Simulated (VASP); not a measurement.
Crystal: CoSi8Ni3.

```xyz
12
Lattice="5.4096 0.0000 0.0000 0.0000 5.4096 0.0000 0.0000 0.0000 5.4096" Properties=species:S:1:pos:R:3 pbc="T T T"
Co    2.7048    2.7048    2.7048
Si    4.0465    1.3631    1.3631
Si    1.3631    1.3631    4.0465
Si    4.0465    4.0465    4.0465
Si    1.3631    4.0465    1.3631
Si    1.3631    4.0465    4.0465
Si    4.0465    4.0465    1.3631
Si    1.3631    1.3631    1.3631
Si    4.0465    1.3631    4.0465
Ni    2.7048    0.0000    0.0000
Ni    0.0000    0.0000    2.7048
Ni    0.0000    2.7048    0.0000
```

Base run:

* Program: VASP 6.6.1
* Functional: PBE
* Potentials or basis: VASP PAW PBE potentials, release 64 (Co, Si, Ni)
* Cutoff: 520 eV
* k mesh: 8 × 8 × 8
* Occupations: gaussian, width 0.1 eV
* Spin: no spin polarisation

Its results: band gap on the k mesh zero (an odd number of electrons rules out a gap without spin polarisation); pressure 0.0 GPa.

**Question.** The run is repeated on the same cell with these changes: functional from PBE to LDA; potentials or basis from VASP PAW PBE potentials, release 64 (Co, Si, Ni) to VASP PAW LDA potentials, release 64 (Co, Si, Ni). What comes out?

**Answer.** Band gap on the k mesh zero (an odd number of electrons rules out a gap without spin polarisation); pressure -8.0 GPa.

Caveats: the run has no spin polarisation; the cell stands under tension (at least some runs).

Wall time of the runs with 12 atoms in the input: LDA single point, 4.6 min; PBE single point, 4.9 min. They ran on one MPI rank of Intel Xeon Platinum 8259CL (Skylake/Cascade Lake). Launch command: `mpirun -np 1 vasp_std > vasp.out`. This isn't a like-for-like benchmark. The hosts were shared with other jobs.
